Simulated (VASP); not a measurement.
Al2Cu: single point with LDA

Al2Cu:

```
Al Cu
1.0
    -2.96609    2.96609    2.39295
     2.96609   -2.96609    2.39295
     2.96609    2.96609   -2.39295
Al Cu
4 2
Direct
  0.15960 0.65960 0.81919
  0.65960 0.84040 0.50000
  0.84040 0.34040 0.18081
  0.34040 0.15960 0.50000
  0.75000 0.75000 0.00000
  0.25000 0.25000 0.00000
```

```json
{
 "Program": "VASP 6.6.1",
 "Task": "single point",
 "Functional": "LDA",
 "Potentials or basis": "VASP PAW LDA potentials, release 64 (Al, Cu)",
 "Cutoff": "520 eV",
 "k mesh": "10 × 10 × 10",
 "Occupations": "gaussian, width 0.1 eV",
 "Spin": "no spin polarisation"
}
```

```
Pressure               : 0.5 GPa
Band gap on the k mesh : zero (bands 17 and 18 overlap by 4.47 eV)
```

Forces on the atoms (eV/Å):
```
Al  -0.002 -0.002  0.000
Al   0.002 -0.002  0.000
Al   0.002  0.002  0.000
Al  -0.002  0.002  0.000
Cu   0.000  0.000  0.000
Cu   0.000  0.000  0.000
```

Levels at points of the mesh, in eV from the Fermi level:
```tsv
k point	band 15	band 16	band 17	band 18	band 19	band 20
(0.00, 0.00, 0.00)	-1.48	-1.29	-1.29	-0.86	-0.20	0.09
(0.50, 0.00, 0.00)	-2.72	-2.72	0.25	0.25	4.20	4.20
(0.50, 0.50, 0.00)	-1.54	-1.32	-0.89	-0.71	0.88	1.34
(0.50, 0.50, 0.50)	-3.44	-1.91	2.65	2.99	2.99	3.44
```

Wall time 4.6 min on 1 thread of Intel(R) Xeon(R) Platinum 8488C (Sapphire Rapids), on a shared host, peak memory 0.3 GiB.
